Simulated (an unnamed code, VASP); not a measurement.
ZnRe: VASP beside the unnamed code

File INCAR:

```
  PREC = Accurate
  ENCUT = 560
  EDIFF = 1E-6
  ISMEAR = -1
  SIGMA = 0.05
  LREAL = False
  LASPH = True
  NELM = 200
  ALGO = Normal
  ISIF = 2
  LWAVE = False
  LCHARG = False
  MAGMOM = 0 0 0 0 0 0
  LORBIT = 11
  LSORBIT = True
  GGA_COMPAT = False
  LORBMOM = True
  LMAXMIX = 4
  GGA = PE
  NBANDS = 39
```

File KPOINTS:

```
regular mesh
0
Gamma
  11 11 6
```

The input POSCAR:

```
ZnRe
1.0
    2.7482183437      0.0000000000      0.0000000000
   -1.3741091718      2.3800269008      0.0000000000
    0.0000000000      0.0000000000      4.4940660000
Re Zn
1 1
Direct
    0.3333333333      0.6666666667      0.5000000000
    0.0000000000      0.0000000000      0.0000000000
```

input.yaml

```yaml
crystal:
  lattice:
    - [2.7482183437, 0.0, 0.0]
    - [-1.3741091718, 2.3800269008, 0.0]
    - [0.0, 0.0, 4.494066]
  atoms:
    - { symbol: Re, position: [0.3333333333, 0.6666666667, 0.5] }
    - { symbol: Zn, position: [0.0, 0.0, 0.0] }
hamiltonian:
  xc: pbe
  pseudopotentials: { kind: paw_fr }
magnetization:
  noncollinear: true
  spin_orbit: true
kpoints:
  mp_grid: { grid: [11, 11, 6] }
  band_path:
    path:
      - [[0.0, 0.0, 0.0], [0.5, 0.0, 0.0], [0.3333333333, 0.3333333333, 0.0], [0.0, 0.0, 0.0], [0.0, 0.0, 0.5], [0.5, 0.0, 0.5], [0.3333333333, 0.3333333333, 0.5], [0.0, 0.0, 0.5]]
      - [[0.5, 0.0, 0.5], [0.5, 0.0, 0.0]]
      - [[0.3333333333, 0.3333333333, 0.0], [0.3333333333, 0.3333333333, 0.5]]
    npoints: 14
scf:
  occupations: { method: fermi_dirac, width: 0.05 }
  n_extra_bands: 6
output:
  forces: true
  stress: true
  eigenvalues: true
  fatbands: false
```

Alike in both runs: functional PBE; k mesh 11 × 11 × 6; occupations fermi-dirac, width 0.05 eV; non-collinear spin, spin-orbit coupling.

|  | VASP | unnamed code |
| --- | --- | --- |
| version | VASP 6.6.1 | unnamed code |
| potentials or method | VASP PAW PBE potentials, release 64 (Re_sv_GW, Zn) | unnamed-code PAW |
| plane-wave cutoff (eV) | 560 | 420 |
| valence electrons in the cell | 27 | 27 |
| task | single point | band structure |

```csv
,VASP,unnamed code,unnamed code less VASP
pressure (GPa),-1.4,-1.2,+0.15
"traceless stress, the component that is largest in VASP (GPa)",-0.26,-0.33,-0.071
```

How long it took:

|  | VASP | unnamed code |
| --- | --- | --- |
| wall time | not given | 5.1 s |
| run on | 1 core | 2 threads |
| processor | Intel Xeon Platinum 8375C (Ice Lake) | AMD EPYC 9R45 (Zen 5) |
| launch command | `mpirun -np 1 vasp_ncl > vasp.out` | `dft run input.yaml --threads 2 --pin off --max-ram 5632MiB --backend cpu --events-out ev --progress --plain --runs-dir out` |

Each time is that of a single run on a host shared with other jobs, which can slow it. A run may also have computed things that aren't shown. The unnamed code was a development build.
